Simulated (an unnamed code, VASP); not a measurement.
**SrAl2O2 in VASP and in the unnamed code**

```
Sr Al O
1.0
     3.93794    0.00000    0.00000
    -1.96897    3.41036    0.00000
     0.00000    0.00000    6.55687
Sr Al O
1 2 2
Cartesian
  0.0000 0.0000 0.0000
  0.0000 2.2736 4.0617
  1.9690 1.1368 2.4952
  0.0000 2.2736 1.5612
  1.9690 1.1368 4.9956
```

Change from the starting cell: species swapped into the MgZn2Sb2 type (P-3m1, No. 164).

Alike in both runs: task single point; functional PBE; k mesh 6 × 6 × 4; occupations gaussian, width 0.1 eV; collinear spin.

```csv
,VASP,unnamed code
version,VASP 6.6.1,unnamed code
potentials or method,"VASP PAW PBE potentials, release 64 (Sr_sv, Al, O)","scalar-relativistic, plane waves, PAW"
plane-wave cutoff (eV),600,420
valence electrons in the cell,28,28
```

|  | VASP | unnamed code | unnamed code less VASP |
| --- | --- | --- | --- |
| gap on the k mesh at the Fermi level (eV) | none | none | - |
| pressure (GPa) | -3.9 | -3.9 | -0.01 |
| traceless stress, the component that is largest in VASP (GPa) | 6.43 | 6.47 | +0.035 |
| rms of the force components (eV/Å) | 0.301 | 0.310 | +0.0096 |
| net moment per atom (μB) | 0.00 | 0.00 | 0.000 |

Atom by atom the forces differ by 0.010 eV/Å (rms over components). A gap of «none» marks a metal or a gap that the smearing closes. The unnamed code's warnings: seeded moment not kept.

Cost of the runs:

- unnamed code: 11 s of wall time on 1 thread of an Intel Xeon at 2.7 GHz, started by `dft run input.yaml --threads 1 --pin off --max-ram 2560MiB --backend cpu --events-out ev --progress --plain --runs-dir out`.

Each run was timed once on a shared host, so it is rough. A time includes anything else that the run computed. The unnamed code was a development build. These times show the scale of the cost.
